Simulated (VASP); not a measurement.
A run of VASP 6.6.1 is set up as follows.

File POSCAR:

```
Si
1.0
    0.0000000000      2.7219899051      2.7219899051
    2.7219899051      0.0000000000      2.7219899051
    2.7219899051      2.7219899051      0.0000000000
Si
2
Direct
    0.0000000000      0.0000000000      0.0000000000
    0.2500000000      0.2500000000      0.2500000000
```

Contents of INCAR.step1:

```
ALGO = Normal ; EDIFF = 1E-5
ENCUT = 550 ; GGA = PE
GGA_COMPAT = False ; ISMEAR = 0
LASPH = True ; LCHARG = False
LREAL = False ; LWAVE = True
NBANDS = 11 ; NELM = 120
PREC = Accurate ; SIGMA = 0.02
```

File INCAR.step2:

```
ALGO = Normal ; EDIFF = 1E-6
ENCUT = 550 ; GGA_COMPAT = False
ISIF = 2 ; ISMEAR = 0
ISTART = 1 ; LASPH = True
LCHARG = False ; LMIXTAU = True
LREAL = False ; LWAVE = False
METAGGA = R2SCAN ; NBANDS = 11
NELM = 120 ; PREC = Accurate
SIGMA = 0.02
```

KPOINTS

```
k-points
0
Gamma
  10 10 10
```

Potentials or basis: VASP PAW PBE potentials, release 64 (Si).

Run with:

```bash
$ cat potpaw_PBE.64/Si/POTCAR > POTCAR
$ cp INCAR.step1 INCAR
$ mpirun -np 1 vasp_std > vasp.out
$ cp INCAR.step2 INCAR
$ mpirun -np 1 vasp_std > vasp.out
```

Q: Estimate the band gap on the k mesh.

A: 0.79 eV (least direct gap 2.76 eV).

Q: Predict the pressure.

A: -0.2 GPa.

Caveat: the PAW data sets were made with another functional, which shifts forces and pressure a little. A k mesh can miss the band edges.

Run time: the r2SCAN single point behind this (2 atoms in its input) needed 58 s of wall time on one MPI rank of Intel Xeon Platinum 8375C (Ice Lake). The host was shared with other jobs.
